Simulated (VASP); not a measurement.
# AgI (P6_3mc) in VASP: notebook

AgI is run at these levels: PBEsol; tasks: single point.

Program: VASP 6.6.1. These are calculated values, not measurements. Logs are shortened: lines on timing, memory, paths and dates and some standing lists are left out, and cuts for length are marked.

### Step 1. The cell of the first run

The structure is hexagonal, space group P6_3mc (No. 186). Conventional cell: a = 4.590 Å, b = 4.590 Å, c = 7.520 Å, α = 90.00°, β = 90.00°, γ = 120.00°. Within 3.7 Å of I (site symmetry 3m) lie 4 Ag at 2.78 to 2.82 Å. Ag (site symmetry 3m) has 4 I at 2.78 to 2.82 Å within 3.7 Å.

### Step 2. Single point, PBEsol

INCAR

```
ALGO = Normal ; EDIFF = 1E-6
ENCUT = 500 ; GGA = PS
GGA_COMPAT = F ; ISIF = 2
ISMEAR = -1 ; LASPH = T
LCHARG = F ; LREAL = F
LWAVE = F ; NBANDS = 26
NELM = 120 ; PREC = Accurate
SIGMA = 0.05
```

KPOINTS

```
k-points
0
Gamma
  5 5 3
```

POSCAR

```
AgI
1.0
    4.5900000000      0.0000000000      0.0000000000
   -2.2950000000      3.9750566034      0.0000000000
    0.0000000000      0.0000000000      7.5200000000
I Ag
2 2
Direct
    0.3333333333      0.6666666667      0.5000000000
    0.6666666667      0.3333333333      0.0000000000
    0.3333333333      0.6666666667      0.1300000000
    0.6666666667      0.3333333333      0.6300000000
```

Potentials or basis: VASP PAW PBE potentials, release 64 (I, Ag).

On the command line:

```console
$ cat potpaw_PBE.64/I/POTCAR potpaw_PBE.64/Ag/POTCAR > POTCAR
$ mpirun -np 1 vasp_std > vasp.out
```

OUTCAR:

```text
EDIFF = 1E-6
   ENCUT = 500
   GGA = PS
   ISIF = 2
   ISMEAR = -1
   LASPH = T
   LREAL = F
   NELM = 120
   PREC = Accurate

 ion  position               nearest neighbor table
   1  0.333  0.667  0.500-   3 2.78   4 2.82   4 2.82   4 2.82
   2  0.667  0.333  0.000-   4 2.78   3 2.82   3 2.82   3 2.82
   3  0.333  0.667  0.130-   1 2.78   2 2.82   2 2.82   2 2.82
   4  0.667  0.333  0.630-   2 2.78   1 2.82   1 2.82   1 2.82

  LATTYP: Found a hexagonal cell.
 ALAT       =     4.5900000000
 C/A-ratio  =     1.6383442266

  Lattice vectors:

 A1 = (   4.5900000000,   0.0000000000,   0.0000000000)
 A2 = (  -2.2950000000,   3.9750566034,   0.0000000000)
 A3 = (   0.0000000000,   0.0000000000,   7.5200000000)

Analysis of symmetry for initial positions (statically):
=====================================================================
 Subroutine PRICEL returns:
 Original cell was already a primitive cell.

 Routine SETGRP: Setting up the symmetry group for a
 hexagonal supercell.

 Subroutine GETGRP returns: Found 12 space group operations
 (whereof  6 operations were pure point group operations)
 out of a pool of 24 trial point group operations.

The static configuration has the point symmetry C_3v.
 The point group associated with its full space group is C_6v.

Analysis of symmetry for dynamics (positions and initial velocities):
=====================================================================
 Subroutine PRICEL returns:
 Original cell was already a primitive cell.

 Routine SETGRP: Setting up the symmetry group for a
 hexagonal supercell.

 Subroutine GETGRP returns: Found 12 space group operations
 (whereof  6 operations were pure point group operations)
 out of a pool of 24 trial point group operations.

The dynamic configuration has the point symmetry C_3v.
 The point group associated with its full space group is C_6v.

 Subroutine INISYM returns: Found 12 space group operations
 (whereof  6 operations are pure point group operations),
 and found     1 'primitive' translations

----------------------------------------------------------------------------------------

                                     Primitive cell

  volume of cell :     137.2062

  direct lattice vectors                    reciprocal lattice vectors
     4.590000000  0.000000000  0.000000000     0.217864924  0.125784372  0.000000000
[... 74 lines left out ...]
   NELM   =    120;   NELMIN=  2; NELMDL= -5     # of ELM steps
   EDIFF  = 0.1E-05   stopping-criterion for ELM
   LREAL  =      F    real-space projection
   EDIFFG = 0.1E-04   stopping-criterion for IOM
   NSW    =      0    number of steps for IOM
   IBRION =     -1    ionic relax: 0-MD 1-quasi-New 2-CG
   NFREE  =      0    steps in history (QN), initial steepest desc. (CG)
   ISIF   =      2    stress and relaxation
   ISYM   =      2    0-nonsym 1-usesym 2-fastsym
   POTIM  = 0.5000    time-step for ionic-motion
   TEBEG  =    0.0;   TEEND  =   0.0 temperature during run
   PSTRESS=    0.0 pullay stress
   NELECT =      36.0000    total number of electrons
   NUPDOWN=      -1.0000    fix difference up-down
   EMIN   =  10.00;   EMAX   =-10.00  energy-range for DOS
   EFERMI =   0.00;   METHOD = LEGACY
   ISMEAR =    -1;   SIGMA  =   0.05  broadening in eV -4-tet -1-fermi 0-gaus
   EFERMI_NEDOS =   21; number of points for ismear=-14 and -15
   IALGO  =     38    algorithm
   IMIX   =      4    mixing-type and parameters
     AMIX     =   0.40;   BMIX     =  1.00
     AMIX_MAG =   1.60;   BMIX_MAG =  1.00
  volume/ion in A,a.u.               =      34.30       231.48
  Fermi-wavevector in a.u.,A,eV,Ry     =   1.048056  1.980538 14.944923  1.098421
  Thomas-Fermi vector in A             =   2.182962
   LORBIT       =      0    0 simple, 1 ext, 2 COOP (PROOUT), +10 PAW based schemes
   GGA     = PS    functional components
   LHFCALC =     F    Hartree Fock is set to
   AEXX    =    0.0000 exact exchange contribution
   IVDW    =     0    specifies the selected vdW correction
   LEPSILON=     F    determine dielectric tensor
   LRPA    =     F    only Hartree local field effects (RPA)
 non-spin polarized calculation
  energy-cutoff  :      500.00
  volume of cell :      137.21
 maximum number of plane-waves:      3526
 NGX is ok and might be reduce to    36
   NGX = 17   NGY = 17   NGZ = 27

 number of electron      36.0000011 magnetization

 Free energy of the ion-electron system (eV)
  ---------------------------------------------------
  ext. energy  EPLUGINS =         0.00000000
  ---------------------------------------------------
  free energy    TOTEN  =       -10.89443277 eV

  energy without entropy =      -10.89443253  energy(sigma->0) =      -10.89443265

 E-fermi :   3.6244     XC(G=0):  -8.6216

 val. band max:        2.9803046097   @ k =   0.0000   0.0000   0.0000
 cond. band min:       4.2201157988   @ k =   0.0000   0.0000   0.0000
 fundamental gap:      1.2398111891
 Fermi energy:         3.6244281497

 k-point     1 :       0.0000    0.0000    0.0000
  band No.  band energies     occupation
      1      -9.8503      2.00000
      2      -9.5531      2.00000
      3      -1.2720      2.00000
      4      -1.2351      2.00000
      5      -1.1943      2.00000
      6      -1.1943      2.00000
[... 279 lines left out ...]
     25      10.6352      0.00000
     26      10.9430      0.00000

------------------------ aborting loop because EDIFF is reached ----------------------------------------

  FORCE on cell =-STRESS in cart. coord.  units (eV):
  Direction    XX          YY          ZZ          XY          YZ          ZX
  --------------------------------------------------------------------------------------
  -------------------------------------------------------------------------------------
  Total       -0.7423233     -0.7423233     -0.3717265      0.0000000      0.0000000     -0.0000000
  in kB       -8.6682176     -8.6682176     -4.3407047      0.0000000      0.0000000     -0.0000000
  external PRESSURE =      -7.2257133 kB  Pullay stress =       0.0000000 kB

 VOLUME and BASIS-vectors are now :
 -----------------------------------------------------------------------------
  energy-cutoff  :      500.00
  volume of cell :      137.21
      direct lattice vectors                 reciprocal lattice vectors
     4.590000000  0.000000000  0.000000000     0.217864924  0.125784372  0.000000000
    -2.295000000  3.975056603  0.000000000     0.000000000  0.251568745  0.000000000
     0.000000000  0.000000000  7.520000000     0.000000000  0.000000000  0.132978723

 POSITION                                       TOTAL-FORCE (eV/Angst)
 -----------------------------------------------------------------------------------
     -0.00000      2.65004      3.76000        -0.000000      0.000000      0.076441
      2.29500      1.32502      0.00000         0.000000     -0.000000      0.076441
     -0.00000      2.65004      0.97760        -0.000000      0.000000     -0.076441
      2.29500      1.32502      4.73760         0.000000      0.000000     -0.076441
 -----------------------------------------------------------------------------------
    total drift:                                0.000000      0.000000      0.000465

  FREE ENERGIE OF THE ION-ELECTRON SYSTEM (eV)
  ---------------------------------------------------
  free  energy   TOTEN  =       -10.8944327687 eV

  energy  without entropy=      -10.8944325259  energy(sigma->0) =      -10.89443265
```

OSZICAR:

```text
N       E                     dE             d eps       ncg     rms          rms(c)
DAV:   1     0.199058233552E+03    0.19906E+03   -0.15299E+04   520   0.115E+03
DAV:   2    -0.697653545310E+00   -0.19976E+03   -0.19269E+03   566   0.234E+02
DAV:   3    -0.109530590654E+02   -0.10255E+02   -0.10186E+02   652   0.519E+01
DAV:   4    -0.111418987889E+02   -0.18884E+00   -0.18872E+00   652   0.690E+00
DAV:   5    -0.111431557949E+02   -0.12570E-02   -0.12570E-02   622   0.669E-01    0.735E+00
DAV:   6    -0.108960590406E+02    0.24710E+00   -0.94234E-01   550   0.102E+01    0.545E+00
DAV:   7    -0.108961928358E+02   -0.13380E-03   -0.14977E-01   542   0.173E+00    0.235E+00
DAV:   8    -0.108942281478E+02    0.19647E-02   -0.85197E-03   586   0.833E-01    0.357E-01
DAV:   9    -0.108943043371E+02   -0.76189E-04   -0.20065E-03   598   0.446E-01    0.584E-02
DAV:  10    -0.108943764408E+02   -0.72104E-04   -0.89790E-05   550   0.771E-02    0.308E-02
DAV:  11    -0.108944328917E+02   -0.56451E-04   -0.83785E-05   564   0.589E-02    0.213E-02
DAV:  12    -0.108944311036E+02    0.17882E-05   -0.10196E-05   630   0.360E-02    0.880E-03
DAV:  13    -0.108944331223E+02   -0.20188E-05   -0.56872E-06   536   0.947E-03    0.897E-03
DAV:  14    -0.108944327687E+02    0.35359E-06   -0.47466E-07   358   0.452E-03
   1 F= -.10894433E+02 E0= -.10894433E+02  d E =-.242880E-06
```

stdout:

```text
POSCAR found type information on POSCAR I Ag
 POSCAR found :  2 types and       4 ions
 scaLAPACK will be used
 -----------------------------------------------------------------------------
|                                                                             |
|                                                                             |
|     You enforced a specific xc type in the INCAR file but a different       |
|     I HOPE YOU KNOW WHAT YOU ARE DOING!                                     |
|                                                                             |
 -----------------------------------------------------------------------------

 LDA part: xc-table for (Slater+PW92), standard interpolation
 POSCAR, INCAR and KPOINTS ok, starting setup
 FFT: planning ... GRIDC
 FFT: planning ... GRID_SOFT
 FFT: planning ... GRID
 WAVECAR not read
 entering main loop
```

Run time: 31 s. Hardware: 1 thread of Oxide Virtual Turin-like, shared host; peak memory 0.22 GiB.

What came out:

- Free energy: -10.8944 eV
- Pressure: -0.7 GPa
- Largest force: 0.076 eV/Å
- Band gap on the k mesh: 1.24 eV

Forces in eV/Å, atoms in the order of the input:
```
I    0.000  0.000  0.076
I    0.000  0.000  0.076
Ag   0.000  0.000 -0.076
Ag   0.000  0.000 -0.076
```

Stress tensor (GPa, compression positive):
```
-0.87  0.00  0.00
 0.00 -0.87  0.00
 0.00  0.00 -0.43
```

Levels at points of the mesh, in eV from the valence-band top:
| k point | band 14 | band 15 | band 16 | band 17 | band 18 | band 19 | band 20 | band 21 | band 22 | band 23 |
| --- | --- | --- | --- | --- | --- | --- | --- | --- | --- | --- |
| (0.00, 0.00, 0.00) | -0.75 | -0.75 | -0.04 | 0.00 | 0.00 | 1.24 | 2.58 | 5.69 | 5.69 | 5.82 |

Caveat: the PAW data sets were made with another functional, which shifts forces and pressure a little; spin-orbit coupling is left out, which moves the levels of the heavy elements. PBEsol gaps usually lie below the measured ones, often by a third to a half.

### Step 3. Single point, PBEsol, non-collinear spin, zero start, spin-orbit coupling

INCAR

```
PREC = Accurate ; ENCUT = 500
EDIFF = 1E-6 ; ISMEAR = -1
SIGMA = 0.05 ; LREAL = False
LASPH = True ; NELM = 200
ALGO = Normal ; ISIF = 2
LWAVE = False ; LCHARG = True
LNONCOLLINEAR = True ; MAGMOM = 0 0 0 0 0 0 0 0 0 0 0 0
LORBIT = 11 ; LSORBIT = True
GGA_COMPAT = False ; LORBMOM = True
LMAXMIX = 4 ; GGA = PS
LVHAR = True ; NBANDS = 50
```

KPOINTS

```
Automatic mesh
0
Gamma
  5 5 3
```

POSCAR is that of step 2.

Potentials or basis: VASP PAW PBE potentials, release 64 (I, Ag).

On the command line:

```console
$ cat potpaw_PBE.64/I/POTCAR potpaw_PBE.64/Ag/POTCAR > POTCAR
$ mpirun -np 1 vasp_ncl > vasp.out
```

Run time: 3.2 min. Hardware: 1 thread of Oxide Virtual Turin-like, shared host; peak memory 0.57 GiB.

It converged, with:

| Quantity | Value |
| --- | --- |
| Free energy | -11.2030 eV |
| Pressure | -0.7 GPa |
| Largest force | 0.077 eV/Å |
| Net moment | 0.00 μB per cell |
| Valence electrons inside the program's atomic spheres | I 4.27; Ag 9.82 |

Forces on the atoms (eV/Å):
```
I    0.000  0.000  0.077
I    0.000  0.000  0.077
Ag   0.000  0.000 -0.077
Ag   0.000  0.000 -0.077
```

Stress tensor (GPa, compression positive):
```
-0.84  0.00  0.00
 0.00 -0.84  0.00
 0.00  0.00 -0.40
```

Moments on the atoms (μB; x, y, z):
```
I   0.00 0.00 0.00
I   0.00 0.00 0.00
Ag  0.00 0.00 0.00
Ag  0.00 0.00 0.00
```

Caveat: the PAW data sets were made with another functional, which shifts forces and pressure a little.
